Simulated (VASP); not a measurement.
Crystal: MnB6.

```
Mn B
1.0
    -0.05820    0.02096    3.56097
     2.54321   -2.91248   -0.05779
     2.55969    2.92681   -0.02394
Mn B
1 6
Direct
  0.98401 0.03351 0.99413
  0.23471 0.48665 0.01582
  0.71343 0.97918 0.48984
  0.68412 0.46678 0.96401
  0.31532 0.04030 0.49245
  0.58318 0.77095 0.84708
  0.48523 0.22263 0.19667
```

| Quantity | Value |
| --- | --- |
| Program | VASP 6.6.1 |
| Task | relaxation of cell and atoms |
| Functional | PBE |
| Potentials or basis | VASP PAW PBE potentials, release 64 (Mn_pv, B) |
| Cutoff | 600 eV |
| k mesh | 6 × 6 × 6 |
| Occupations | gaussian, width 0.2 eV |
| Spin | no spin polarisation |

At the start: pressure 38.1 GPa; volume 7.58 Å³/atom.

**Question.** How do energy, volume and symmetry change on relaxing?

**Answer.** Over 60 steps the energy falls by 778.2 meV/atom and the volume is 7.43 Å³/atom (-1.9 %); space group P1 (No. 1, to 0.1 Å) before, C2/m (No. 12, to 0.1 Å).

Step by step:
```
step  energy change (eV)  largest force (eV/Å)  pressure (GPa)  volume (Å³)
   1              0.0000               13.3436           38.12        53.04
   3             -3.8702                4.0277          -15.49        58.66
   5             -3.9730                3.8392          -10.03        57.39
   7             -4.8732                1.5869           -4.59        54.98
   9             -5.0579                0.7484            3.45        53.32
  11             -5.1310                0.4754           -0.91        54.03
  13             -5.1577                0.3056           -0.44        53.89
  15             -5.1665                0.1424            0.54        53.70
  17             -5.1696                0.1008           -0.27        53.83
  19             -5.1705                0.0897            0.14        53.75
  21             -5.1714                0.0855            0.07        53.74
  23             -5.1735                0.1346           -0.32        53.79
  25             -5.1742                0.2270           -0.74        53.84
  27             -5.1752                0.2508           -0.75        53.83
  29             -5.1803                0.3600           -0.85        53.78
  31             -5.2035                0.7989           -1.45        53.58
  33             -5.2040                0.8183           -1.48        53.57
  35             -5.2046                0.8671           -1.51        53.54
  37             -5.2074                0.9137           -1.50        53.49
  39             -5.2080                0.9413           -1.49        53.46
  41             -5.2167                0.9109           -1.42        53.41
  43             -5.2500                0.7939           -0.80        53.17
  45             -5.2582                1.4456            2.78        52.23
  47             -5.3100                0.6523            0.50        52.61
  49             -5.3585                0.8544            0.82        52.08
  51             -5.4006                0.5756            0.10        52.25
  53             -5.4342                0.2361           -0.46        52.22
  55             -5.4419                0.1519            0.19        52.07
  57             -5.4452                0.1260           -0.03        52.08
  59             -5.4468                0.0751           -0.18        52.07
  60             -5.4471                0.0247            0.02        52.01
```

Final structure:
```xyz
7
Lattice="0.0002 0.0178 3.6018 2.4442 -2.9550 -0.0130 2.4423 2.9556 0.0122" Properties=species:S:1:pos:R:3 pbc="T T T"
Mn    2.4443   -2.9546   -0.0127
B     1.5037   -1.3544    0.8836
B     1.5034    1.3720    2.7191
B     3.3833    1.3732    2.7160
B     3.3831   -1.3547    0.8842
B     3.8421    0.0093    1.7997
B     1.0442    0.0095    1.8002
```

Caveat: the run has no spin polarisation.

Time and hardware: the PBE cell relaxation behind this (7 atoms in its input) needed 31 min of wall time on one MPI rank of AMD EPYC 9R45 (Zen 5). Command: `mpirun -np 1 vasp_std > vasp.out`. The host was shared with other jobs, which can slow a run.
